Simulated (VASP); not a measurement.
# BAs (Pm-3m) in VASP: further runs

The runs below take BAs through single point, with PBEsol-based screened hybrid with 25 % exact exchange, PBE0, PBEsol-based global hybrid with 25 % exact exchange, PBE-based screened hybrid with 25 % exact exchange, r2SCAN0.

Program: VASP 6.6.1. These are calculated values, not measurements. Logs are shortened: lines on timing, memory, paths and dates and some standing lists are left out, and cuts for length are marked.

### 1 The cell of the first run

The structure is cubic, space group Pm-3m (No. 221). Conventional cell: a = 2.862 Å, b = 2.862 Å, c = 2.862 Å, α = 90.00°, β = 90.00°, γ = 90.00°. B (site symmetry m-3m) has 8 As at 2.48 Å and 6 B at 2.86 Å within 3.3 Å. As (site symmetry m-3m) has 8 B at 2.48 Å and 6 As at 2.86 Å within 3.3 Å.

### 2 Single point, PBEsol-based screened hybrid with 25 % exact exchange

Input file POSCAR:

```
BAs
1.0
    2.8622202532      0.0000000000      0.0000000000
    0.0000000000      2.8622202532      0.0000000000
    0.0000000000      0.0000000000      2.8622202532
B As
1 1
Direct
    0.5000000000      0.5000000000      0.5000000000
    0.0000000000      0.0000000000      0.0000000000
```

Input file INCAR.step1:

```
PREC = Accurate
ENCUT = 520
EDIFF = 1E-5
ISMEAR = -1
SIGMA = 0.05
LREAL = False
LASPH = True
NELM = 80
ALGO = Normal
ISIF = 2
LWAVE = True
LCHARG = False
NBANDS = 11
GGA = PE
```

Input file INCAR.step2:

```
PREC = Accurate
ENCUT = 520
EDIFF = 1E-6
ISMEAR = -1
SIGMA = 0.05
LREAL = False
LASPH = True
NELM = 80
ALGO = Normal
ISIF = 2
LWAVE = False
LCHARG = False
GGA = PS
LHFCALC = True
AEXX = 0.25
HFSCREEN = 0.207
PRECFOCK = Normal
NBANDS = 11
ISTART = 1
```

Input file KPOINTS:

```
Automatic mesh
0
Gamma
  5 5 5
```

Potentials or basis: VASP PAW PBE potentials, release 64 (B, As).

On the command line:

```sh
$ cat potpaw_PBE.64/B/POTCAR potpaw_PBE.64/As/POTCAR > POTCAR
$ cp INCAR.step1 INCAR
$ mpirun -np 1 vasp_std > vasp.out
$ cp INCAR.step2 INCAR
$ mpirun -np 1 vasp_std > vasp.out
```

OUTCAR:

```text
PREC = Accurate
   ENCUT = 520
   EDIFF = 1E-6
   ISMEAR = -1
   LREAL = False
   LASPH = True
   NELM = 80
   ISIF = 2
   GGA = PS
   LHFCALC = True
   AEXX = 0.25
   HFSCREEN = 0.207
   PRECFOCK = Normal
   ISTART = 1

 ion  position               nearest neighbor table
   1  0.500  0.500  0.500-   2 2.48   2 2.48   2 2.48   2 2.48   2 2.48   2 2.48   2 2.48   2 2.48

   2  0.000  0.000  0.000-   1 2.48   1 2.48   1 2.48   1 2.48   1 2.48   1 2.48   1 2.48   1 2.48

  LATTYP: Found a simple cubic cell.
 ALAT       =     2.8622202532

  Lattice vectors:

 A1 = (   2.8622202532,   0.0000000000,   0.0000000000)
 A2 = (   0.0000000000,   2.8622202532,   0.0000000000)
 A3 = (   0.0000000000,   0.0000000000,   2.8622202532)

Analysis of symmetry for initial positions (statically):
=====================================================================
 Subroutine PRICEL returns:
 Original cell was already a primitive cell.

 Routine SETGRP: Setting up the symmetry group for a
 simple cubic supercell.

 Subroutine GETGRP returns: Found 48 space group operations
 (whereof 48 operations were pure point group operations)
 out of a pool of 48 trial point group operations.

The static configuration has the point symmetry O_h .

Analysis of symmetry for dynamics (positions and initial velocities):
=====================================================================
 Subroutine PRICEL returns:
 Original cell was already a primitive cell.

 Routine SETGRP: Setting up the symmetry group for a
 simple cubic supercell.

 Subroutine GETGRP returns: Found 48 space group operations
 (whereof 48 operations were pure point group operations)
 out of a pool of 48 trial point group operations.

The dynamic configuration has the point symmetry O_h .

 Subroutine INISYM returns: Found 48 space group operations
 (whereof 48 operations are pure point group operations),
 and found     1 'primitive' translations

----------------------------------------------------------------------------------------

                                     Primitive cell

  volume of cell :      23.4482

  direct lattice vectors                    reciprocal lattice vectors
     2.862220253  0.000000000  0.000000000     0.349379122  0.000000000  0.000000000
     0.000000000  2.862220253  0.000000000     0.000000000  0.349379122  0.000000000
     0.000000000  0.000000000  2.862220253     0.000000000  0.000000000  0.349379122
[... 84 lines left out ...]
   ISMEAR =    -1;   SIGMA  =   0.05  broadening in eV -4-tet -1-fermi 0-gaus
   EFERMI_NEDOS =   21; number of points for ismear=-14 and -15
   IALGO  =     38    algorithm
   IMIX   =      1    mixing-type and parameters
     AMIX     =   0.40;   BMIX     =  1.00
     AMIX_MAG =   1.60;   BMIX_MAG =  1.00
  volume/ion in A,a.u.               =      11.72        79.12
  Fermi-wavevector in a.u.,A,eV,Ry     =   1.143936  2.161726 17.804446  1.308590
  Thomas-Fermi vector in A             =   2.280630
   LORBIT       =      0    0 simple, 1 ext, 2 COOP (PROOUT), +10 PAW based schemes
   GGA     = PS    functional components
   LHFCALC =     T    Hartree Fock is set to
   PRECFOCK=normal    Normal, Fast or Accurate (Low or Medium for compatibility)
   ENCUT4O =  -1.0   cutoff for four orbital integrals eV
   NKREDX  =     1    reduce k-point grid by
   NKREDY  =     1    reduce k-point grid by
   NKREDZ  =     1    reduce k-point grid by
   AEXX    =    0.2500 exact exchange contribution
   HFSCREEN=    0.2070 screening length (either q_TF or 0.3 A-1)
   HFSCREENC=   0.2070 screening length for correlation (either q_TF or 0.3 A-1)
   ENCUTFOCK=  -1.0 apply spherical cutoff to Coloumb kernel
   IVDW    =     0    specifies the selected vdW correction
   LEPSILON=     F    determine dielectric tensor
   LRPA    =     F    only Hartree local field effects (RPA)
 non-spin polarized calculation
  energy-cutoff  :      520.00
  volume of cell :       23.45
 maximum number of plane-waves:       655
 NGX is ok and might be reduce to    24

 number of electron       8.0000001 magnetization

 Free energy of the ion-electron system (eV)
  ---------------------------------------------------
  ext. energy  EPLUGINS =         0.00000000
  ---------------------------------------------------
  free energy    TOTEN  =       -10.29356172 eV

  energy without entropy =      -10.29135071  energy(sigma->0) =      -10.29245622

 E-fermi :   8.2087     XC(G=0):  -9.6812

 val. band max:        7.9845806119   @ k =   0.4000   0.4000   0.2000
 cond. band min:       8.3976690805   @ k =   0.2000   0.2000   0.0000
 fundamental gap:      0.4130884685
 Fermi energy:         8.2086775987

 k-point     1 :       0.0000    0.0000    0.0000
  band No.  band energies     occupation
      1     -10.5449      2.00000
      2       6.7832      2.00000
      3       6.7832      2.00000
      4       6.7832      2.00000
      5       8.5812      0.00116
      6      13.9231      0.00000
      7      13.9231      0.00000
      8      19.2745      0.00000
      9      19.2745      0.00000
     10      19.2745      0.00000
     11      28.5975      0.00000
[... 113 lines left out ...]
 k-point    10 :       0.4000    0.4000    0.4000
  band No.  band energies     occupation
      1      -2.0139      2.00000
      2       2.1634      2.00000
      3       3.2234      2.00000
      4       3.2234      2.00000
      5       5.9246      2.00000
      6       7.3570      2.00000
      7       7.3570      2.00000
      8      10.4123      0.00000
      9      27.8863      0.00000
     10      28.8448      0.00000
     11      28.8448      0.00000

------------------------ aborting loop because EDIFF is reached ----------------------------------------

  FORCE on cell =-STRESS in cart. coord.  units (eV):
  Direction    XX          YY          ZZ          XY          YZ          ZX
  --------------------------------------------------------------------------------------
  -------------------------------------------------------------------------------------
  Total       -0.0326031     -0.0326031     -0.0326031     -0.0000000     -0.0000000      0.0000000
  in kB       -2.2277186     -2.2277186     -2.2277186     -0.0000000     -0.0000000      0.0000000
  external PRESSURE =      -2.2277186 kB  Pullay stress =       0.0000000 kB

 VOLUME and BASIS-vectors are now :
 -----------------------------------------------------------------------------
  energy-cutoff  :      520.00
  volume of cell :       23.45
      direct lattice vectors                 reciprocal lattice vectors
     2.862220253  0.000000000  0.000000000     0.349379122  0.000000000  0.000000000
     0.000000000  2.862220253  0.000000000     0.000000000  0.349379122  0.000000000
     0.000000000  0.000000000  2.862220253     0.000000000  0.000000000  0.349379122

 POSITION                                       TOTAL-FORCE (eV/Angst)
 -----------------------------------------------------------------------------------
      1.43111      1.43111      1.43111         0.000000      0.000000      0.000000
      0.00000      0.00000      0.00000         0.000000      0.000000      0.000000
 -----------------------------------------------------------------------------------
    total drift:                               -0.000007      0.000055      0.000012

  FREE ENERGIE OF THE ION-ELECTRON SYSTEM (eV)
  ---------------------------------------------------
  free  energy   TOTEN  =       -10.2935617188 eV

  energy  without entropy=      -10.2913507124  energy(sigma->0) =      -10.29245622
```

Wall time 47 s (1 thread of Intel Xeon 6975P-C (Granite Rapids), shared host); peak memory 0.24 GiB.

Results:

- Free energy: -10.2936 eV
- Pressure: -0.2 GPa
- Band gap on the k mesh: zero (bands 4 and 5 overlap by 4.02 eV)

Levels at points of the mesh, in eV from the Fermi level:
| k point | band 1 | band 2 | band 3 | band 4 | band 5 | band 6 | band 7 | band 8 | band 9 |
| --- | --- | --- | --- | --- | --- | --- | --- | --- | --- |
| (0.00, 0.00, 0.00) | -18.75 | -1.43 | -1.43 | -1.43 | 0.37 | 5.71 | 5.71 | 11.07 | 11.07 |

Caveat: the k points lie up to 0.44 Å⁻¹ apart, too coarse for converged energies and pressures of a metal; the PAW data sets were made with another functional, which shifts forces and pressure a little.

### 3 Single point, PBE0

This run uses another cell than the first one, of 12.63 Å³/atom.

Input file POSCAR:

```
BAs
1.0
    2.9343700000      0.0000000000      0.0000000000
    0.0000000000      2.9343700000      0.0000000000
    0.0000000000      0.0000000000      2.9343700000
B As
1 1
Direct
    0.5000000000      0.5000000000      0.5000000000
    0.0000000000      0.0000000000      0.0000000000
```

Input file INCAR.step1:

```
SYSTEM = BAs
ALGO = Normal
EDIFF = 1E-5
ENCUT = 520
GGA = PE
ISIF = 2
ISMEAR = -1
LASPH = .True.
LCHARG = .False.
LREAL = .False.
LWAVE = .True.
NBANDS = 11
NELM = 60
PREC = Accurate
SIGMA = 0.05
```

Input file INCAR.step2:

```
SYSTEM = BAs
AEXX = 0.25
ALGO = Normal
EDIFF = 1E-7
ENCUT = 520
GGA = PE
ISIF = 2
ISMEAR = -1
ISTART = 1
LASPH = .True.
LCHARG = .False.
LHFCALC = .True.
LREAL = .False.
LWAVE = .False.
NBANDS = 11
NELM = 60
PREC = Accurate
PRECFOCK = Normal
SIGMA = 0.05
```

Input file KPOINTS:

```
k-points
0
Gamma
  5 5 5
  0 0 0
```

Potentials or basis: VASP PAW PBE potentials, release 64 (B, As).

On the command line:

```sh
$ cat potpaw_PBE.64/B/POTCAR potpaw_PBE.64/As/POTCAR > POTCAR
$ cp INCAR.step1 INCAR
$ mpirun -np 1 vasp_std > vasp.out
$ cp INCAR.step2 INCAR
$ mpirun -np 1 vasp_std > vasp.out
```

OUTCAR:

```text
SYSTEM = BAs
   AEXX = 0.25
   EDIFF = 1E-7
   ENCUT = 520
   GGA = PE
   ISIF = 2
   ISMEAR = -1
   ISTART = 1
   LASPH = .True.
   LHFCALC = .True.
   LREAL = .False.
   NELM = 60
   PREC = Accurate
   PRECFOCK = Normal

 ion  position               nearest neighbor table
   1  0.500  0.500  0.500-   2 2.54   2 2.54   2 2.54   2 2.54   2 2.54   2 2.54   2 2.54   2 2.54

   2  0.000  0.000  0.000-   1 2.54   1 2.54   1 2.54   1 2.54   1 2.54   1 2.54   1 2.54   1 2.54

  LATTYP: Found a simple cubic cell.
 ALAT       =     2.9343700000

  Lattice vectors:

 A1 = (   2.9343700000,   0.0000000000,   0.0000000000)
 A2 = (   0.0000000000,   2.9343700000,   0.0000000000)
 A3 = (   0.0000000000,   0.0000000000,   2.9343700000)

Analysis of symmetry for initial positions (statically):
=====================================================================
 Subroutine PRICEL returns:
 Original cell was already a primitive cell.

 Routine SETGRP: Setting up the symmetry group for a
 simple cubic supercell.

 Subroutine GETGRP returns: Found 48 space group operations
 (whereof 48 operations were pure point group operations)
[... 166 lines left out ...]
      1     -10.9803      2.00000
      2       5.7203      2.00000
      3       5.7203      2.00000
      4       5.7203      2.00000
      5       6.6275      1.99928
      6      13.5558      0.00000
      7      13.5558      0.00000
      8      18.0345      0.00000
      9      18.0345      0.00000
     10      18.0345      0.00000
     11      27.4525      0.00000
[... 113 lines left out ...]
 k-point    10 :       0.4000    0.4000    0.4000
  band No.  band energies     occupation
      1      -3.1180      2.00000
      2       0.9944      2.00000
      3       2.3855      2.00000
      4       2.3855      2.00000
      5       4.6161      2.00000
      6       6.4191      1.99999
      7       6.4191      1.99999
      8       9.8420      0.00000
      9      26.4383      0.00000
     10      27.4065      0.00000
     11      27.4065      0.00000

------------------------ aborting loop because EDIFF is reached ----------------------------------------

  FORCE on cell =-STRESS in cart. coord.  units (eV):
  Direction    XX          YY          ZZ          XY          YZ          ZX
  --------------------------------------------------------------------------------------
  -------------------------------------------------------------------------------------
  Total       -1.1246344     -1.1246344     -1.1246344     -0.0000000     -0.0000000     -0.0000000
  in kB      -71.3144141    -71.3144141    -71.3144141     -0.0000000     -0.0000000     -0.0000000
  external PRESSURE =     -71.3144141 kB  Pullay stress =       0.0000000 kB

 VOLUME and BASIS-vectors are now :
 -----------------------------------------------------------------------------
  energy-cutoff  :      520.00
  volume of cell :       25.27
      direct lattice vectors                 reciprocal lattice vectors
     2.934370000  0.000000000  0.000000000     0.340788653  0.000000000  0.000000000
     0.000000000  2.934370000  0.000000000     0.000000000  0.340788653  0.000000000
     0.000000000  0.000000000  2.934370000     0.000000000  0.000000000  0.340788653

 POSITION                                       TOTAL-FORCE (eV/Angst)
 -----------------------------------------------------------------------------------
      1.46718      1.46718      1.46718         0.000000      0.000000      0.000000
      0.00000      0.00000      0.00000         0.000000      0.000000      0.000000
 -----------------------------------------------------------------------------------
    total drift:                                0.000000      0.000000     -0.000000

  FREE ENERGIE OF THE ION-ELECTRON SYSTEM (eV)
  ---------------------------------------------------
  free  energy   TOTEN  =       -10.5544018491 eV

  energy  without entropy=      -10.5510669345  energy(sigma->0) =      -10.55273439
```

Run time: 82 s. Hardware: 1 thread of Intel Xeon 6975P-C (Granite Rapids), shared host; peak memory 0.15 GiB.

What came out:

```
Free energy            : -10.5544 eV
Pressure               : -7.1 GPa
Band gap on the k mesh : zero (bands 4 and 5 overlap by 4.78 eV)
```

Caveat: the k points lie up to 0.43 Å⁻¹ apart, too coarse for converged energies and pressures of a metal; the PAW data sets were made with another functional, which shifts forces and pressure a little.

### 4 Single point, PBEsol-based global hybrid with 25 % exact exchange

This run uses another cell than the first one, of 12.63 Å³/atom.

POSCAR is that of step 3.

Input file INCAR.step1:

```
PREC = Accurate
ENCUT = 520
EDIFF = 1E-5
ISMEAR = -1
SIGMA = 0.05
LREAL = False
LASPH = True
NELM = 60
ALGO = Normal
ISIF = 2
LWAVE = True
LCHARG = False
GGA = PE
NBANDS = 11
```

Input file INCAR.step2:

```
PREC = Accurate
ENCUT = 520
EDIFF = 1E-6
ISMEAR = -1
SIGMA = 0.05
LREAL = False
LASPH = True
NELM = 60
ALGO = Normal
ISIF = 2
LWAVE = False
LCHARG = False
GGA = PS
LHFCALC = True
AEXX = 0.25
PRECFOCK = Normal
ISTART = 1
NBANDS = 11
```

Input file KPOINTS:

```
Automatic mesh
0
Gamma
  5 5 5
```

On the command line:

```sh
$ cat potpaw_PBE.64/B/POTCAR potpaw_PBE.64/As/POTCAR > POTCAR
$ cp INCAR.step1 INCAR
$ mpirun -np 1 vasp_std > vasp.out
$ cp INCAR.step2 INCAR
$ mpirun -np 1 vasp_std > vasp.out
```

It took 81 s on 1 thread of Intel Xeon 6975P-C (Granite Rapids), shared host; peak memory 0.15 GiB.

The run converged. Its results:

```
Free energy            : -11.1646 eV
Pressure               : -9.3 GPa
Band gap on the k mesh : zero (bands 4 and 5 overlap by 4.76 eV)
```

Levels at points of the mesh, in eV from the Fermi level:
```
           k point  band 1  band 2  band 3  band 4  band 5  band 6  band 7  band 8
(0.00, 0.00, 0.00)  -18.01   -1.30   -1.30   -1.30   -0.37    6.53    6.53   11.01
```

Caveat: the k points lie up to 0.43 Å⁻¹ apart, too coarse for converged energies and pressures of a metal; the PAW data sets were made with another functional, which shifts forces and pressure a little.

(Continued in part 2 of 2.)

The gap in the log of VASP goes by the Fermi energy; the results here count the filled bands.